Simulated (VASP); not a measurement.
# WSe2 in VASP: single point with PBEsol+D4

Aim: the single point of WSe2 with PBEsol+D4.

All numbers are computed with VASP 6.6.1; they aren't measurements. Logs are shortened: lines on timing, memory, paths and dates and some standing lists are left out, and cuts for length are marked.

## Step 1: The cell of the first run

The cell holds a slab with vacuum, 3 atoms: a = 3.261 Å, b = 3.261 Å, c = 26.160 Å, α = 90.00°, β = 90.00°, γ = 120.00°.

## Step 2: Single point, PBEsol+D4

INCAR reads:

```
PREC = Accurate
ENCUT = 400
EDIFF = 1E-6
ISMEAR = 0
SIGMA = 0.04
LREAL = F
LASPH = T
NELM = 120
ALGO = Normal
ISIF = 2
LWAVE = F
LCHARG = T
LDIPOL = T
IDIPOL = 3
DIPOL = 0.5 0.5 0.359
GGA = PS
IVDW = 13
LELF = T
LVHAR = T
LVACPOTAV = T
NBANDS = 20
GGA_COMPAT = F
NELMDL = -8
```

KPOINTS reads:

```
Automatic mesh
0
Gamma
  12 12 1
```

POSCAR reads:

```
WSe2
1.0
    3.2612050528      0.0000000000      0.0000000000
   -1.6306025264      2.8242864226      0.0000000000
    0.0000000000      0.0000000000     26.1600000000
Se W
2 1
Direct
    0.6666666667      0.3333333333      0.2953885308
    0.6666666667      0.3333333333      0.4232971096
    0.3333333333      0.6666666667      0.3593498121
```

Potentials or basis: VASP PAW PBE potentials, release 64 (Se, W_sv).

On the command line:

```sh
$ cat potpaw_PBE.64/Se/POTCAR potpaw_PBE.64/W_sv/POTCAR > POTCAR
$ mpirun -np 1 vasp_std > vasp.out
```

OUTCAR:

```text
PREC = Accurate
   ENCUT = 400
   EDIFF = 1E-6
   ISMEAR = 0
   LREAL = F
   LASPH = T
   NELM = 120
   ISIF = 2
   GGA = PS
   IVDW = 13
   NELMDL = -8

 ion  position               nearest neighbor table
   1  0.667  0.333  0.295-   3 2.52   3 2.52   3 2.52
   2  0.667  0.333  0.423-   3 2.52   3 2.52   3 2.52
   3  0.333  0.667  0.359-   2 2.52   2 2.52   2 2.52   1 2.52   1 2.52   1 2.52

  LATTYP: Found a hexagonal cell.
 ALAT       =     3.2612050528
 C/A-ratio  =     8.0215747175

  Lattice vectors:

 A1 = (   3.2612050528,   0.0000000000,   0.0000000000)
 A2 = (  -1.6306025264,   2.8242864226,   0.0000000000)
 A3 = (   0.0000000000,   0.0000000000,  26.1600000000)

Analysis of symmetry for initial positions (statically):
=====================================================================
 Subroutine PRICEL returns:
 Original cell was already a primitive cell.

 Routine SETGRP: Setting up the symmetry group for a
 hexagonal supercell.

 Subroutine GETGRP returns: Found  6 space group operations
 (whereof  6 operations were pure point group operations)
 out of a pool of 24 trial point group operations.

The static configuration has the point symmetry C_3v.

Analysis of symmetry for dynamics (positions and initial velocities):
=====================================================================
 Subroutine PRICEL returns:
 Original cell was already a primitive cell.

 Routine SETGRP: Setting up the symmetry group for a
 hexagonal supercell.

 Subroutine GETGRP returns: Found  6 space group operations
 (whereof  6 operations were pure point group operations)
 out of a pool of 24 trial point group operations.

The dynamic configuration has the point symmetry C_3v.

 Subroutine INISYM returns: Found  6 space group operations
 (whereof  6 operations are pure point group operations),
 and found     1 'primitive' translations

----------------------------------------------------------------------------------------

                                     Primitive cell

  volume of cell :     240.9487

  direct lattice vectors                    reciprocal lattice vectors
     3.261205053  0.000000000  0.000000000     0.306635119  0.177035869  0.000000000
    -1.630602526  2.824286423  0.000000000     0.000000000  0.354071737  0.000000000
     0.000000000  0.000000000 26.160000000     0.000000000  0.000000000  0.038226300

  length of vectors
     3.261205053  3.261205053 26.160000000     0.354071737  0.354071737  0.038226300

  position of ions in fractional coordinates (direct lattice)
     0.666666667  0.333333333  0.295388531
     0.666666667  0.333333333  0.423297110
     0.333333333  0.666666667  0.359349812

  ion indices of the primitive-cell ions
   primitive index   ion index
                 1           1
                 2           2
                 3           3

----------------------------------------------------------------------------------------

 KPOINTS: Automatic mesh

Automatic generation of k-mesh.
 Grid dimensions read from file:
 generate k-points for:   12   12    1

 Generating k-lattice:

  Cartesian coordinates                     Fractional coordinates (reciprocal lattice)
     0.025552927  0.014752989  0.000000000     0.083333333 -0.000000000  0.000000000
     0.000000000  0.029505978  0.000000000     0.000000000  0.083333333  0.000000000
     0.000000000  0.000000000  0.038226300     0.000000000  0.000000000  1.000000000

  Length of vectors
     0.029505978  0.029505978  0.038226300

  Shift w.r.t. Gamma in fractional coordinates (k-lattice)
     0.000000000  0.000000000  0.000000000

 Subroutine IBZKPT returns following result:
 ===========================================

 Found     19 irreducible k-points:

 Following reciprocal coordinates:
            Coordinates               Weight
  0.000000  0.000000  0.000000      1.000000
  0.083333  0.000000  0.000000      6.000000
  0.166667 -0.000000  0.000000      6.000000
  0.250000  0.000000  0.000000      6.000000
  0.333333  0.000000  0.000000      6.000000
  0.416667  0.000000  0.000000      6.000000
[... 11 lines left out ...]
  0.333333  0.250000  0.000000     12.000000
  0.333333  0.333333  0.000000      2.000000
   k-points           NKPTS =     19   k-points in BZ     NKDIM =     19   number of bands    NBANDS=     20
   number of dos      NEDOS =    301   number of ions     NIONS =      3
   total plane-waves  NPLWV = 103680
   dimension x,y,z NGX =    24 NGY =   24 NGZ =  180
   dimension x,y,z NGXF=    48 NGYF=   48 NGZF=  360
   ions per type =               2   1
   NGX,Y,Z   is equivalent  to a cutoff of  12.23, 12.23, 11.44 a.u.
   NGXF,Y,Z  is equivalent  to a cutoff of  24.47, 24.47, 22.88 a.u.
 SYSTEM =  unknown system
   PREC   = accura    normal or accurate (medium, high low for compatibility)
   ISTART =      0    job   : 0-new  1-cont  2-samecut
   ICHARG =      2    charge: 1-file 2-atom 10-const
   ISPIN  =      1    spin polarized calculation?
   LNONCOLLINEAR =      F non collinear calculations
   LSORBIT =      F    spin-orbit coupling
   LASPH  =      T    aspherical Exc in radial PAW
   ENCUT  =  400.0 eV  29.40 Ry    5.42 a.u.   5.32  5.32 42.66*2*pi/ulx,y,z
   NELM   =    120;   NELMIN=  2; NELMDL= -8     # of ELM steps
   EDIFF  = 0.1E-05   stopping-criterion for ELM
   LREAL  =      F    real-space projection
   EDIFFG = 0.1E-04   stopping-criterion for IOM
   NSW    =      0    number of steps for IOM
   IBRION =     -1    ionic relax: 0-MD 1-quasi-New 2-CG
   NFREE  =      0    steps in history (QN), initial steepest desc. (CG)
   ISIF   =      2    stress and relaxation
   ISYM   =      2    0-nonsym 1-usesym 2-fastsym
   POTIM  = 0.5000    time-step for ionic-motion
   TEBEG  =    0.0;   TEEND  =   0.0 temperature during run
   PSTRESS=    0.0 pullay stress
   NELECT =      26.0000    total number of electrons
   NUPDOWN=      -1.0000    fix difference up-down
   EMIN   =  10.00;   EMAX   =-10.00  energy-range for DOS
   EFERMI =   0.00;   METHOD = LEGACY
   ISMEAR =     0;   SIGMA  =   0.04  broadening in eV -4-tet -1-fermi 0-gaus
   EFERMI_NEDOS =   21; number of points for ismear=-14 and -15
   IALGO  =     38    algorithm
   IMIX   =      4    mixing-type and parameters
     AMIX     =   0.40;   BMIX     =  1.00
     AMIX_MAG =   1.60;   BMIX_MAG =  1.00
  volume/ion in A,a.u.               =      80.32       542.00
  Fermi-wavevector in a.u.,A,eV,Ry     =   0.779395  1.472843  8.264954  0.607457
  Thomas-Fermi vector in A             =   1.882490
   LORBIT       =      0    0 simple, 1 ext, 2 COOP (PROOUT), +10 PAW based schemes
   GGA     = PS    functional components
   LHFCALC =     F    Hartree Fock is set to
   AEXX    =    0.0000 exact exchange contribution
   IVDW    =    13    specifies the selected vdW correction
   LEPSILON=     F    determine dielectric tensor
   LRPA    =     F    only Hartree local field effects (RPA)
 non-spin polarized calculation
 Gauss-broadening in eV      SIGMA  =   0.04
  energy-cutoff  :      400.00
  volume of cell :      240.95
 maximum number of plane-waves:      4407
 NGX is ok and might be reduce to    24
   NGX = 11   NGY = 11   NGZ = 85

 dipolmoment           0.000000      0.000000     -0.000000 electrons x Angstroem

 number of electron      25.9999997 magnetization

 dipolmoment           0.000000      0.000000      0.000018 electrons x Angstroem

 Free energy of the ion-electron system (eV)
  ---------------------------------------------------
  ext. energy  EPLUGINS =         0.00000000
  ---------------------------------------------------
  free energy    TOTEN  =       -23.23242802 eV

  energy without entropy =      -23.23242802  energy(sigma->0) =      -23.23242802

 E-fermi :  -2.1684     XC(G=0):  -3.1113

 val. band max:       -2.3697501611   @ k =   0.3333   0.3333   0.0000
 cond. band min:      -0.6851493243   @ k =   0.1667   0.1667   0.0000
 fundamental gap:      1.6846008367
 Fermi energy:        -2.1683967378

 k-point     1 :       0.0000    0.0000    0.0000
  band No.  band energies     occupation
      1     -76.3003      2.00000
      2     -40.5733      2.00000
      3     -40.4139      2.00000
      4     -40.4139      2.00000
      5     -17.3070      2.00000
      6     -15.9990      2.00000
[... 12 lines left out ...]
     19       2.4643      0.00000
     20       2.8076      0.00000

 k-point     2 :       0.0833    0.0000    0.0000
  band No.  band energies     occupation
      1     -76.2995      2.00000
      2     -40.5699      2.00000
      3     -40.4315      2.00000
      4     -40.4180      2.00000
      5     -17.1974      2.00000
      6     -15.9440      2.00000
[... 12 lines left out ...]
     19       2.6052      0.00000
     20       2.9979      0.00000

 k-point     3 :       0.1667   -0.0000    0.0000
  band No.  band energies     occupation
      1     -76.2973      2.00000
      2     -40.5607      2.00000
      3     -40.4794      2.00000
      4     -40.4292      2.00000
      5     -16.8826      2.00000
      6     -15.7864      2.00000
[... 12 lines left out ...]
     19       3.0040      0.00000
     20       3.4191      0.00000

 k-point     4 :       0.2500    0.0000    0.0000
  band No.  band energies     occupation
      1     -76.2943      2.00000
      2     -40.5480      2.00000
      3     -40.5441      2.00000
      4     -40.4445      2.00000
      5     -16.4075      2.00000
      6     -15.5511      2.00000
[... 314 lines left out ...]
 k-point    18 :       0.3333    0.2500    0.0000
  band No.  band energies     occupation
      1     -76.2873      2.00000
      2     -40.6270      2.00000
      3     -40.5493      2.00000
      4     -40.5180      2.00000
      5     -14.9638      2.00000
      6     -14.8430      2.00000
[... 12 lines left out ...]
     19       4.8174      0.00000
     20       6.1118      0.00000

 k-point    19 :       0.3333    0.3333    0.0000
  band No.  band energies     occupation
      1     -76.2869      2.00000
      2     -40.6069      2.00000
      3     -40.5802      2.00000
      4     -40.5163      2.00000
      5     -14.8679      2.00000
      6     -14.7918      2.00000
[... 12 lines left out ...]
     19       4.1902      0.00000
     20       6.3516      0.00000

------------------------ aborting loop because EDIFF is reached ----------------------------------------

  DFT-D4 for vdW energy calculation

  Edisp (eV):   -0.57952

  FORCE on cell =-STRESS in cart. coord.  units (eV):
  Direction    XX          YY          ZZ          XY          YZ          ZX
  --------------------------------------------------------------------------------------
  -------------------------------------------------------------------------------------
  Total      -0.16462    -0.16462     0.21985     0.00000     0.00000     0.00000
  in kB      -1.09466    -1.09466     1.46188     0.00000     0.00000     0.00000
  external pressure =       -0.24 kB  Pullay stress =        0.00 kB

 VOLUME and BASIS-vectors are now :
 -----------------------------------------------------------------------------
  energy-cutoff  :      400.00
  volume of cell :      240.95
      direct lattice vectors                 reciprocal lattice vectors
     3.261205053  0.000000000  0.000000000     0.306635119  0.177035869  0.000000000
    -1.630602526  2.824286423  0.000000000     0.000000000  0.354071737  0.000000000
     0.000000000  0.000000000 26.160000000     0.000000000  0.000000000  0.038226300

 POSITION                                       TOTAL-FORCE (eV/Angst)
 -----------------------------------------------------------------------------------
      1.63060      0.94143      7.72736        -0.000000     -0.000000     -0.069207
      1.63060      0.94143     11.07345         0.000000     -0.000000      0.074754
     -0.00000      1.88286      9.40059        -0.000000      0.000000     -0.005547
 -----------------------------------------------------------------------------------
    total drift:                                0.000000     -0.000000     -0.000434

  FREE ENERGIE OF THE ION-ELECTRON SYSTEM (eV)
  ---------------------------------------------------
  free  energy   TOTEN  =       -23.8119492385 eV

  energy  without entropy=      -23.8119492385  energy(sigma->0) =      -23.81194924

 vacuum level on the upper side and lower side of the slab         2.766         2.766
```

It took 2.5 min on 1 thread of Intel Xeon 8481C, shared host; peak memory 0.32 GiB.

What came out:

| Quantity | Value |
| --- | --- |
| Free energy | -23.8119 eV |
| Largest force | 0.075 eV/Å |
| Band gap on the k mesh | 1.68 eV (least direct gap 1.72 eV) |
| Dispersion energy per atom | -0.193 eV |

Forces in eV/Å, atoms in the order of the input:
```
Se   0.000  0.000 -0.069
Se   0.000  0.000  0.075
W    0.000  0.000 -0.006
```

Caveat: the PAW data sets were made with another functional, which shifts forces and pressure a little; spin-orbit coupling is left out, which moves the levels of the heavy elements.
